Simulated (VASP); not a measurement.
## BeTe: single point with PBE

Crystal: BeTe.

```
CELL_PARAMETERS angstrom
0.00000 2.83197 2.83197
5.66394 2.83197 -2.83197
-5.66394 2.83197 -2.83197
ATOMIC_POSITIONS crystal
Be 0.00000 0.50000 0.50000
Be 0.50000 0.00000 0.50000
Be 0.50000 0.50000 0.00000
Be 0.00000 0.00000 0.00000
Te 0.50000 0.37500 0.62500
Te 0.00000 0.87500 0.62500
Te 0.00000 0.37500 0.12500
Te 0.50000 0.87500 0.12500
```

```json
{
  "Program": "VASP 6.6.1",
  "Task": "single point",
  "Functional": "PBE",
  "Potentials or basis": "VASP PAW PBE potentials, release 64 (Be, Te)",
  "Cutoff": "520 eV",
  "k mesh": "4 × 2 × 2",
  "Occupations": "gaussian, width 0.1 eV",
  "Spin": "no spin polarisation"
}
```

```yaml
Pressure: 0.3 GPa
Band_gap_on_the_k_mesh: 2.01 eV
```

Levels at points of the mesh, in eV from the valence-band top:
```tsv
k point	band 13	band 14	band 15	band 16	band 17	band 18	band 19	band 20
(0.00, 0.00, 0.00)	-1.11	0.00	0.00	0.00	2.01	2.68	3.03	3.03
(0.50, 0.00, 0.00)	-3.10	-3.10	-1.18	-1.18	3.74	3.74	5.27	5.27
(0.00, 0.50, 0.00)	-0.66	-0.66	-0.66	-0.66	2.97	2.97	3.27	3.27
(0.50, 0.50, 0.00)	-1.97	-1.97	-1.97	-1.97	2.98	2.98	2.98	2.98
(0.00, 0.50, 0.50)	-1.64	-1.64	-1.18	-1.18	2.62	2.62	3.74	3.74
(0.50, 0.50, 0.50)	-1.11	-1.11	-1.11	-1.11	2.01	2.01	2.68	2.68
```

It took 60 s on 1 thread of Intel Xeon 6975P-C (shared host), peak memory 0.28 GiB.

Caveat: the k points lie up to 0.48 Å⁻¹ apart; spin-orbit coupling is left out, which moves the levels of the heavy elements. A k mesh can miss the band edges.
